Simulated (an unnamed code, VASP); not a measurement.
**C: VASP beside the unnamed code**

```xyz
12
Lattice="2.5382 0.0596 -0.0527 -1.2175 2.0912 -0.0457 -0.2601 -0.4103 12.8133" Properties=species:S:1:pos:R:3 pbc="T T T"
C    -0.1990    0.5006    2.3996
C     0.2572   -0.0483    8.7865
C    -0.0775    0.3550    3.9939
C     0.3797   -0.1940   10.3810
C     0.1385    1.5483    6.6090
C     0.8712    0.0087    0.2502
C    -0.6897    0.2977   12.5303
C     1.3611    0.9093    6.0728
C     0.2621    1.4037    8.2047
C     1.0240   -0.1398    1.8627
C    -0.8430    0.4464   10.9180
C     1.2380    1.0539    4.4773
```

Change from the starting cell: all atoms moved at random, sigma 0.4 Å a component, cell strained at random, sigma 0.03; relaxed back.

Alike in both runs: functional r2SCAN; k mesh 12 × 12 × 2; occupations gaussian, width 0.05 eV; no spin polarisation.

The unnamed code relaxed the structure, and its values are those at the end. VASP's run is a single point on that final structure, the one shown.

```csv
,VASP,unnamed code
version,VASP 6.6.1,unnamed code
potentials or method,"VASP PAW PBE potentials, release 64 (C)","scalar-relativistic, plane waves, PAW"
plane-wave cutoff (eV),520,500
valence electrons in the cell,48,48
```

The unnamed code gave:

```
gap on the k mesh at the Fermi level (eV) : 1.76
least direct gap on the mesh (eV)         : 3.63
pressure (GPa)                            : -3.2
rms of the force components (eV/Å)        : 0.002
```

Problem. Which values does VASP return?

Solution. gap on the k mesh at the Fermi level (eV): 1.74; least direct gap on the mesh (eV): 3.59; pressure (GPa): -2.1; rms of the force components (eV/Å): 0.021.

VASP's potentials were made for PBE, not for r2SCAN. The functional is the same, so the differences come from potentials, cutoffs and numerics. The unnamed code's warnings: stress scf threshold loose.

Cost of the runs:

- unnamed code: 10 min of wall time on 2 threads of an Arm Neoverse V2, started by `dft run input.yaml --threads 2 --pin off --max-ram 5120MiB --backend cpu --events-out ev --progress --plain --runs-dir out`.

Each run was timed once on a shared host, so it is rough. The unnamed code's time covers its whole relaxation, of 13 steps. The unnamed code was a development build. These times show the scale of the cost.
